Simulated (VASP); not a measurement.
# Cr in VASP: notebook, part 2 of 2

VASP 6.6.1. The steps go on from the part before.

### 3 Single point, BLYP, collinear spin, antiferromagnetic start (11.67 Å³/atom)

This run uses another cell than the first one, of 11.67 Å³/atom.

File INCAR:

```
PREC = Accurate ; ENCUT = 520
EDIFF = 1E-6 ; ISMEAR = -1
SIGMA = 0.05 ; LREAL = False
LASPH = True ; NELM = 150
ALGO = Normal ; ISIF = 2
LWAVE = False ; LCHARG = False
ISPIN = 2 ; MAGMOM = 1.5 -1.5
LORBIT = 11 ; LMAXMIX = 4
GGA = B5 ; ALDAX = 1.0
AGGAX = 1.0 ; AGGAC = 1.0
ALDAC = 0.0 ; NBANDS = 23
```

File KPOINTS:

```
regular mesh
0
Gamma
  17 17 9
```

File POSCAR:

```
Cr
1.0
   -1.7405004267      1.7404124408      1.1893646650
    1.7404124408     -1.7405004267      1.1893646650
    2.8196094118      2.8196094118     -1.1895258114
Cr
2
Direct
    0.0000000484      0.9999999516      1.0000000000
    0.7499999516      0.2500000484      0.5000000000
```

Potentials or basis: VASP PAW PBE potentials, release 64 (Cr_pv).

Launch:

```console
cat potpaw_PBE.64/Cr_pv/POTCAR > POTCAR
mpirun -np 1 vasp_std > vasp.out
```

OUTCAR:

```text
PREC = Accurate
   ENCUT = 520
   EDIFF = 1E-6
   ISMEAR = -1
   LREAL = False
   LASPH = True
   NELM = 150
   ISIF = 2
   ISPIN = 2
   LORBIT = 11
   GGA = B5

 ion  position               nearest neighbor table
   1  0.000  1.000  0.000-   2 2.42   2 2.42   2 2.42   2 2.42   2 2.94   2 2.94   2 2.95   2 2.95

   2  0.750  0.250  0.500-   1 2.42   1 2.42   1 2.42   1 2.42   1 2.94   1 2.94   1 2.95   1 2.95

  Warning from LATTYP: Got some problem with cell dimensions!
  Tried to take original basis but could not verify dimensions!
  LATTYP: Found a base centered monoclinic cell.
 ALAT       =     2.3787293333
 B/A-ratio  =     2.0694889990
 C/A-ratio  =     1.7492373884
 COS(beta)  =    -0.2857499912

  Lattice vectors:

 A1 = (   1.7405004267,  -1.7404124408,  -1.1893646650)
 A2 = (  -1.7404124408,   1.7405004267,  -1.1893646650)
 A3 = (   2.8195214259,   2.8195214259,   1.1892035186)

Analysis of symmetry for initial positions (statically):
[... 834 lines left out ...]
      5     -31.1812      1.00000
      6     -31.1094      1.00000
[... 613 lines left out ...]
     22      26.6254      0.00000
     23      32.0917      0.00000

 [... further k-points ...]

------------------------ aborting loop because EDIFF is reached ----------------------------------------

  FORCE on cell =-STRESS in cart. coord.  units (eV):
  Direction    XX          YY          ZZ          XY          YZ          ZX
  --------------------------------------------------------------------------------------
  -------------------------------------------------------------------------------------
  Total        1.4240951      1.4240951      1.4178411      0.0710378      0.0009174      0.0009173
  in kB       97.7302984     97.7302984     97.3011096      4.8750583      0.0629549      0.0629510
  external PRESSURE =      97.5872355 kB  Pullay stress =       0.0000000 kB

 VOLUME and BASIS-vectors are now :
 -----------------------------------------------------------------------------
  energy-cutoff  :      520.00
  volume of cell :       23.35
      direct lattice vectors                 reciprocal lattice vectors
    -1.740500427  1.740412441  1.189364665    -0.054962322  0.232318641  0.420399073
     1.740412441 -1.740500427  1.189364665     0.232318641 -0.054962322  0.420399073
     2.819609412  2.819609412 -1.189525811     0.177332293  0.177332293  0.000013119

 POSITION                                       TOTAL-FORCE (eV/Angst)
 -----------------------------------------------------------------------------------
      1.74041     -1.74050      1.18936         0.001049     -0.001049      0.000000
      0.53953      2.27999      0.59460        -0.001049      0.001049     -0.000000
 -----------------------------------------------------------------------------------
    total drift:                               -0.000000     -0.000000      0.000000

  FREE ENERGIE OF THE ION-ELECTRON SYSTEM (eV)
  ---------------------------------------------------
  free  energy   TOTEN  =       -16.2878153929 eV

  energy  without entropy=      -16.2738231382  energy(sigma->0) =      -16.28081927

 total charge

# of ion       s       p       d       tot
------------------------------------------
    1        0.409   6.379   4.303  11.091
    2        0.409   6.379   4.303  11.091
--------------------------------------------------
tot          0.817  12.759   8.607  22.183

 magnetization (x)

# of ion       s       p       d       tot
------------------------------------------
    1        0.000   0.000   0.001   0.001
    2       -0.000  -0.000  -0.001  -0.001
--------------------------------------------------
tot          0.000   0.000   0.000   0.000
```

Run time: 10 min. Hardware: 1 thread of Oxide Virtual Turin-like, shared host; peak memory 0.52 GiB.

What came out:

| Item | Value |
| --- | --- |
| Free energy | -16.2878 eV |
| Pressure | 9.8 GPa |
| Band gap on the k mesh | zero (filled and empty bands overlap) |
| Net moment | 0.00 μB per cell |
| Valence electrons inside the program's atomic spheres | Cr 11.09 |

Caveat: the cell stands under pressure; an empty level that is flat over the whole mesh can mark a ghost state of the potentials, or a narrow d or f band; the moments typed at the start vanished in this run; the PAW data sets were made with another functional, which shifts forces and pressure a little.

### 4 Single point, BLYP, collinear spin, antiferromagnetic start

This run uses another cell than the first one, of 12.16 Å³/atom.

File INCAR:

```
PREC = Accurate ; ENCUT = 520
EDIFF = 1E-7 ; ISMEAR = -1
SIGMA = 0.05 ; LREAL = False
LASPH = True ; NELM = 150
ALGO = Normal ; ISIF = 2
LWAVE = False ; LCHARG = True
ISPIN = 2 ; MAGMOM = 1.5 -1.5
LORBIT = 11 ; LMAXMIX = 4
GGA = B5 ; ALDAX = 1.0
AGGAX = 1.0 ; AGGAC = 1.0
ALDAC = 0.0 ; LVHAR = True
NBANDS = 23 ; ISYM = 0
KPAR = 4
```

File KPOINTS:

```
Automatic mesh
0
Gamma
  14 14 10
```

File POSCAR:

```
Cr
1.0
   -1.7643458615      1.7642566701      1.2056593565
    1.7642566701     -1.7643458615      1.2056593565
    2.8582389985      2.8582389985     -1.2058227107
Cr
2
Direct
    0.0000000484      0.9999999516      1.0000000000
    0.7499999516      0.2500000484      0.5000000000
```

Launch:

```console
cat potpaw_PBE.64/Cr_pv/POTCAR > POTCAR
mpirun -np 4 vasp_std > vasp.out
```

It took 11 min on 4 MPI ranks of Oxide Virtual Turin-like, shared host; peak memory 0.75 GiB.

The run converged. Its results:

* Free energy: -16.3181 eV
* Pressure: -0.2 GPa
* Band gap on the k mesh: zero (filled and empty bands overlap)
* Net moment: 0.00 μB per cell
* Valence electrons inside the program's atomic spheres: Cr 11.01

Stress tensor (GPa, compression positive):
```
-0.12 -0.05  0.00
-0.05 -0.12  0.00
 0.00  0.00 -0.24
```

Levels at points of the mesh, in eV from the Fermi level:
Spin up:
```tsv
k point	band 8	band 9	band 10	band 11	band 12	band 13	band 14	band 15	band 16	band 17
(0.00, 0.00, 0.00)	-3.88	-1.74	-1.54	-0.86	0.47	0.73	0.74	1.46	1.49	1.69
(0.50, 0.00, 0.00)	-3.58	-2.90	-1.22	-0.57	0.10	1.27	1.56	1.83	2.22	3.93
(0.00, 0.50, 0.00)	-3.58	-2.90	-1.22	-0.57	0.10	1.27	1.56	1.83	2.22	3.93
(0.50, 0.50, 0.00)	-3.28	-1.93	-1.93	-1.87	-1.87	1.64	1.65	2.07	2.07	3.79
(0.00, 0.00, 0.50)	-5.03	-1.55	-1.55	-0.92	-0.92	0.18	0.18	1.05	1.05	2.00
(0.50, 0.00, 0.50)	-3.58	-2.90	-1.22	-0.57	0.10	1.27	1.56	1.83	2.22	3.93
(0.00, 0.50, 0.50)	-3.58	-2.90	-1.22	-0.57	0.10	1.27	1.56	1.83	2.22	3.93
(0.50, 0.50, 0.50)	-3.93	-2.35	-2.35	0.80	0.80	1.28	1.28	2.05	2.05	2.34
```
Spin down:
```tsv
k point	band 10	band 11	band 12	band 13	band 14	band 15
(0.00, 0.00, 0.00)	-1.54	-0.86	0.47	0.73	0.74	1.46
(0.50, 0.00, 0.00)	-1.22	-0.57	0.10	1.27	1.56	1.83
(0.00, 0.50, 0.00)	-1.22	-0.57	0.10	1.27	1.56	1.83
(0.50, 0.50, 0.00)	-1.93	-1.87	-1.87	1.64	1.65	2.07
(0.00, 0.00, 0.50)	-1.55	-0.92	-0.92	0.18	0.18	1.05
(0.50, 0.00, 0.50)	-1.22	-0.57	0.10	1.27	1.56	1.83
(0.00, 0.50, 0.50)	-1.22	-0.57	0.10	1.27	1.56	1.83
(0.50, 0.50, 0.50)	-2.35	0.80	0.80	1.28	1.28	2.05
```

Caveat: an empty level that is flat over the whole mesh can mark a ghost state of the potentials, or a narrow d or f band; the moments typed at the start vanished in this run; the PAW data sets were made with another functional, which shifts forces and pressure a little.
